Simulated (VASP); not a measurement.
# Ti (P-1) in VASP: single point with r2SCAN+D4

Aim: the single point of Ti with r2SCAN+D4.

Everything below comes from runs of VASP 6.6.1. Logs are shortened: lines on timing, memory, paths and dates and some standing lists are left out, and cuts for length are marked.

## 1. The cell of the first run

The typed cell holds 1 atom: a = 2.831 Å, b = 2.816 Å, c = 2.875 Å, α = 59.83°, β = 60.40°, γ = 61.62°.

## 2. Single point, r2SCAN+D4

Input file POSCAR:

```
Ti
1.0
   -0.0252900000      2.0301600000      1.9725600000
    2.0257300000     -0.0089700000      1.9562500000
    2.0389800000      2.0270900000     -0.0222200000
Ti
1
Direct
    0.0000000000      0.0000000000      0.0000000000
```

Input file INCAR.step1:

```
PREC = Accurate
ENCUT = 550
ISMEAR = -1
SIGMA = 0.1
LREAL = False
LASPH = True
NELM = 120
NBANDS = 12
GGA = PE
ALGO = Normal
EDIFF = 1E-5
LWAVE = True
LCHARG = False
GGA_COMPAT = False
```

Input file INCAR.step2:

```
PREC = Accurate
ENCUT = 550
EDIFF = 1E-6
ISMEAR = -1
SIGMA = 0.1
LREAL = False
LASPH = True
NELM = 120
ALGO = Normal
ISIF = 2
LWAVE = False
LCHARG = False
METAGGA = R2SCAN
LMIXTAU = True
IVDW = 13
VDW_S6 = 1.0
VDW_S8 = 0.6018749
VDW_A1 = 0.51559235
VDW_A2 = 5.77342911
NBANDS = 12
ISTART = 1
GGA_COMPAT = False
```

Input file KPOINTS:

```
regular mesh
0
Gamma
  7 7 7
```

Potentials or basis: VASP PAW PBE potentials, release 64 (Ti_sv).

Command:

```sh
$ cat potpaw_PBE.64/Ti_sv/POTCAR > POTCAR
$ cp INCAR.step1 INCAR
$ mpirun -np 1 vasp_std > vasp.out
$ cp INCAR.step2 INCAR
$ mpirun -np 1 vasp_std > vasp.out
```

OUTCAR:

```text
PREC = Accurate
   ENCUT = 550
   EDIFF = 1E-6
   ISMEAR = -1
   LREAL = False
   LASPH = True
   NELM = 120
   ISIF = 2
   METAGGA = R2SCAN
   IVDW = 13
   ISTART = 1

 ion  position               nearest neighbor table
   1  0.000  0.000  0.000-

  LATTYP: Found a triclinic cell.
 ALAT       =     4.9608217036
 B/A-ratio  =     0.5722891386
 C/A-ratio  =     1.7544092189
 COS(alpha) =     0.0007577881
 COS(beta)  =     0.4880127102
 COS(gamma) =     0.8628583688

  Lattice vectors:

 A1 = (  -2.0377700000,   4.0751900000,  -1.9621600000)
 A2 = (   0.0132500000,   2.0360600000,  -1.9784700000)
 A3 = (  -8.2052900000,   2.0542400000,   2.0496200000)

Analysis of symmetry for initial positions (statically):
=====================================================================
 Subroutine PRICEL returns:
 Original cell was already a primitive cell.

 Routine SETGRP: Setting up the symmetry group for a
 triclinic supercell.

 Subroutine GETGRP returns: Found  2 space group operations
 (whereof  2 operations were pure point group operations)
 out of a pool of  2 trial point group operations.

The static configuration has the point symmetry S_2 .

Analysis of symmetry for dynamics (positions and initial velocities):
=====================================================================
 Subroutine PRICEL returns:
 Original cell was already a primitive cell.

 Routine SETGRP: Setting up the symmetry group for a
 triclinic supercell.

 Subroutine GETGRP returns: Found  2 space group operations
 (whereof  2 operations were pure point group operations)
 out of a pool of  2 trial point group operations.

The dynamic configuration has the point symmetry S_2 .

 Subroutine INISYM returns: Found  2 space group operations
 (whereof  2 operations are pure point group operations),
 and found     1 'primitive' translations

----------------------------------------------------------------------------------------

                                     Primitive cell

  volume of cell :      16.4255

  direct lattice vectors                    reciprocal lattice vectors
    -0.025290000  2.030160000  1.972560000    -0.241410256  0.245578814  0.251110461
     2.025730000 -0.008970000  1.956250000     0.246181561 -0.244828890  0.255134319
     2.038980000  2.027090000 -0.022220000     0.242865237  0.246283885 -0.250361779

  length of vectors
     2.830756465  2.816127937  2.875243822     0.426197523  0.430859684  0.426989807

  position of ions in fractional coordinates (direct lattice)
     0.000000000  0.000000000  0.000000000

  ion indices of the primitive-cell ions
   primitive index   ion index
                 1           1

----------------------------------------------------------------------------------------

 KPOINTS: regular mesh

Automatic generation of k-mesh.
 Grid dimensions read from file:
 generate k-points for:    7    7    7

 Generating k-lattice:

  Cartesian coordinates                     Fractional coordinates (reciprocal lattice)
    -0.034487179  0.035082688  0.035872923     0.142857143 -0.000000000 -0.000000000
     0.035168794 -0.034975556  0.036447760     0.000000000  0.142857143 -0.000000000
     0.034695034  0.035183412 -0.035765968     0.000000000  0.000000000  0.142857143

  Length of vectors
     0.060885360  0.061551383  0.060998544

  Shift w.r.t. Gamma in fractional coordinates (k-lattice)
     0.000000000  0.000000000  0.000000000

 Subroutine IBZKPT returns following result:
 ===========================================

 Found    172 irreducible k-points:

 Following reciprocal coordinates:
            Coordinates               Weight
  0.000000  0.000000  0.000000      1.000000
  0.142857 -0.000000  0.000000      2.000000
  0.285714 -0.000000  0.000000      2.000000
  0.428571 -0.000000  0.000000      2.000000
  0.000000  0.142857 -0.000000      2.000000
  0.142857  0.142857 -0.000000      2.000000
[... 16 lines left out ...]
 -0.428571  0.428571 -0.000000      2.000000
 -0.285714  0.428571 -0.000000      2.000000
 [... further k-points ...]
   k-points           NKPTS =    172   k-points in BZ     NKDIM =    172   number of bands    NBANDS=     12
   number of dos      NEDOS =    301   number of ions     NIONS =      1
   total plane-waves  NPLWV =  13824
   dimension x,y,z NGX =    24 NGY =   24 NGZ =   24
   dimension x,y,z NGXF=    48 NGYF=   48 NGZF=   48
   ions per type =               1
   NGX,Y,Z   is equivalent  to a cutoff of  14.09, 14.17, 13.88 a.u.
   NGXF,Y,Z  is equivalent  to a cutoff of  28.19, 28.34, 27.75 a.u.
 SYSTEM =  unknown system
   PREC   = accura    normal or accurate (medium, high low for compatibility)
   ISTART =      1    job   : 0-new  1-cont  2-samecut
   ICHARG =      0    charge: 1-file 2-atom 10-const
   ISPIN  =      1    spin polarized calculation?
   LNONCOLLINEAR =      F non collinear calculations
   LSORBIT =      F    spin-orbit coupling
   LASPH  =      T    aspherical Exc in radial PAW
   ENCUT  =  550.0 eV  40.42 Ry    6.36 a.u.   5.41  5.39  5.50*2*pi/ulx,y,z
   NELM   =    120;   NELMIN=  2; NELMDL=  0     # of ELM steps
   EDIFF  = 0.1E-05   stopping-criterion for ELM
   LREAL  =      F    real-space projection
   EDIFFG = 0.1E-04   stopping-criterion for IOM
   NSW    =      0    number of steps for IOM
   IBRION =     -1    ionic relax: 0-MD 1-quasi-New 2-CG
   NFREE  =      0    steps in history (QN), initial steepest desc. (CG)
   ISIF   =      2    stress and relaxation
   ISYM   =      2    0-nonsym 1-usesym 2-fastsym
   POTIM  = 0.5000    time-step for ionic-motion
   TEBEG  =    0.0;   TEEND  =   0.0 temperature during run
   PSTRESS=    0.0 pullay stress
   NELECT =      12.0000    total number of electrons
   NUPDOWN=      -1.0000    fix difference up-down
   EMIN   =  10.00;   EMAX   =-10.00  energy-range for DOS
   EFERMI =   0.00;   METHOD = LEGACY
   ISMEAR =    -1;   SIGMA  =   0.10  broadening in eV -4-tet -1-fermi 0-gaus
   EFERMI_NEDOS =   21; number of points for ismear=-14 and -15
   IALGO  =     38    algorithm
   IMIX   =      4    mixing-type and parameters
     AMIX     =   0.40;   BMIX     =  1.00
     AMIX_MAG =   1.60;   BMIX_MAG =  1.00
  volume/ion in A,a.u.               =      16.43       110.85
  Fermi-wavevector in a.u.,A,eV,Ry     =   1.474445  2.786297 29.578911  2.173989
  Thomas-Fermi vector in A             =   2.589216
   LORBIT       =      0    0 simple, 1 ext, 2 COOP (PROOUT), +10 PAW based schemes
   METAGGA = R2SCAN    functional components
   LHFCALC =     F    Hartree Fock is set to
   AEXX    =    0.0000 exact exchange contribution
   IVDW    =    13    specifies the selected vdW correction
   LEPSILON=     F    determine dielectric tensor
   LRPA    =     F    only Hartree local field effects (RPA)
 non-spin polarized calculation
  energy-cutoff  :      550.00
  volume of cell :       16.43
 maximum number of plane-waves:       507
 NGX is ok and might be reduce to    24

 number of electron      12.0000001 magnetization

 Free energy of the ion-electron system (eV)
  ---------------------------------------------------
  ext. energy  EPLUGINS =         0.00000000
  ---------------------------------------------------
  free energy    TOTEN  =       -12.87966021 eV

  energy without entropy =      -12.82910462  energy(sigma->0) =      -12.85438241

 E-fermi :   8.8278     XC(G=0): -12.7002

 val. band max:        8.8256535116   @ k =   0.2857  -0.4286   0.4286
 cond. band min:       8.8600023773   @ k =   0.0000   0.2857  -0.0000
 fundamental gap:      0.0343488657
 Fermi energy:         8.8278326115

 k-point     1 :       0.0000    0.0000    0.0000
  band No.  band energies     occupation
      1     -50.0933      2.00000
      2     -24.8400      2.00000
      3     -24.8270      2.00000
      4     -24.8122      2.00000
      5       2.2561      2.00000
      6       9.7394      0.00022
      7       9.8331      0.00009
      8      10.1046      0.00001
      9      11.6658      0.00000
     10      11.9622      0.00000
     11      24.9387      0.00000
     12      29.6322      0.00000

 k-point     2 :       0.1429   -0.0000    0.0000
  band No.  band energies     occupation
      1     -50.0645      2.00000
      2     -24.9957      2.00000
      3     -24.8483      2.00000
      4     -24.8317      2.00000
      5       2.9456      2.00000
      6       9.3877      0.00738
      7      10.0071      0.00002
      8      10.2636      0.00000
      9      11.5956      0.00000
     10      11.8278      0.00000
     11      25.1396      0.00000
     12      26.7250      0.00000

 k-point     3 :       0.2857   -0.0000    0.0000
  band No.  band energies     occupation
      1     -49.9991      2.00000
      2     -25.3443      2.00000
      3     -24.8928      2.00000
      4     -24.8701      2.00000
      5       4.6287      2.00000
      6       8.7879      1.19721
      7       9.9833      0.00002
      8      10.3121      0.00000
      9      12.0276      0.00000
     10      12.0824      0.00000
     11      21.7659      0.00000
     12      25.6145      0.00000

 k-point     4 :       0.4286   -0.0000    0.0000
  band No.  band energies     occupation
      1     -49.9460      2.00000
      2     -25.6156      2.00000
      3     -24.9301      2.00000
      4     -24.8987      2.00000
      5       5.8786      2.00000
      6       9.1234      0.09896
      7       9.6956      0.00034
      8      10.0490      0.00001
      9      12.7215      0.00000
     10      12.8591      0.00000
     11      18.5098      0.00000
     12      24.4791      0.00000

 k-point     5 :       0.0000    0.1429   -0.0000
  band No.  band energies     occupation
      1     -50.0626      2.00000
      2     -24.9863      2.00000
      3     -24.8578      2.00000
      4     -24.8409      2.00000
      5       2.9615      2.00000
      6       9.4761      0.00305
      7      10.0041      0.00002
      8      10.2130      0.00000
      9      11.5616      0.00000
     10      11.7983      0.00000
     11      25.3235      0.00000
     12      26.7648      0.00000
[... 228 lines left out ...]
      1     -49.9064      2.00000
      2     -25.4957      2.00000
      3     -25.1054      2.00000
      4     -25.0621      2.00000
      5       6.2747      2.00000
      6       7.4862      2.00000
      7       9.9611      0.00002
      8      11.5936      0.00000
      9      13.0259      0.00000
     10      13.2088      0.00000
     11      21.0468      0.00000
     12      23.6983      0.00000

 k-point    22 :       0.4286    0.4286   -0.0000
  band No.  band energies     occupation
      1     -49.8786      2.00000
      2     -25.5721      2.00000
      3     -25.1335      2.00000
      4     -25.1170      2.00000
      5       6.0131      2.00000
      6       6.9636      2.00000
      7      11.7916      0.00000
      8      12.8554      0.00000
      9      12.9274      0.00000
     10      12.9563      0.00000
     11      21.7476      0.00000
     12      21.8230      0.00000

 k-point    23 :      -0.4286    0.4286   -0.0000
  band No.  band energies     occupation
      1     -49.8697      2.00000
      2     -25.5611      2.00000
      3     -25.2090      2.00000
      4     -25.1119      2.00000
      5       6.3073      2.00000
      6       7.0581      2.00000
      7      10.8872      0.00000
      8      12.5269      0.00000
      9      13.0445      0.00000
     10      15.1108      0.00000
     11      19.4142      0.00000
     12      20.9038      0.00000

 k-point    24 :      -0.2857    0.4286   -0.0000
  band No.  band energies     occupation
      1     -49.8865      2.00000
      2     -25.5109      2.00000
      3     -25.2356      2.00000
      4     -25.0476      2.00000
      5       7.1397      2.00000
      6       7.4728      2.00000
      7       9.4965      0.00249
      8      11.2934      0.00000
      9      12.8572      0.00000
     10      15.8798      0.00000
     11      17.7424      0.00000
     12      22.0209      0.00000

 [... further k-points ...]

------------------------ aborting loop because EDIFF is reached ----------------------------------------

  DFT-D4 for vdW energy calculation

  Edisp (eV):   -0.07086

  FORCE on cell =-STRESS in cart. coord.  units (eV):
  Direction    XX          YY          ZZ          XY          YZ          ZX
  --------------------------------------------------------------------------------------
  -------------------------------------------------------------------------------------
  Total       0.68723     0.70259     0.69196     0.05041     0.02452     0.16284
  in kB      67.03376    68.53188    67.49459     4.91753     2.39189    15.88368
  external pressure =       67.69 kB  Pullay stress =        0.00 kB

 VOLUME and BASIS-vectors are now :
 -----------------------------------------------------------------------------
  energy-cutoff  :      550.00
  volume of cell :       16.43
      direct lattice vectors                 reciprocal lattice vectors
    -0.025290000  2.030160000  1.972560000    -0.241410256  0.245578814  0.251110461
     2.025730000 -0.008970000  1.956250000     0.246181561 -0.244828890  0.255134319
     2.038980000  2.027090000 -0.022220000     0.242865237  0.246283885 -0.250361779

 POSITION                                       TOTAL-FORCE (eV/Angst)
 -----------------------------------------------------------------------------------
      0.00000      0.00000      0.00000         0.000000      0.000000     -0.000000
 -----------------------------------------------------------------------------------
    total drift:                               -0.000000      0.000000      0.000000

  FREE ENERGIE OF THE ION-ELECTRON SYSTEM (eV)
  ---------------------------------------------------
  free  energy   TOTEN  =       -12.9505198702 eV

  energy  without entropy=      -12.8999642725  energy(sigma->0) =      -12.92524207
```

It took 2.1 min on 1 thread of Intel Xeon 8481C, shared host; peak memory 0.17 GiB.

Results:

```
Free energy                : -12.9505 eV
Pressure                   : 6.8 GPa
Band gap on the k mesh     : zero (bands 6 and 7 overlap by 1.24 eV)
Dispersion energy per atom : -0.071 eV
```

Caveat: the k points lie up to 0.39 Å⁻¹ apart, too coarse for converged energies and pressures of a metal; the PAW data sets were made with another functional, which shifts forces and pressure a little.

The gap in the log of VASP goes by the Fermi energy; the results here count the filled bands.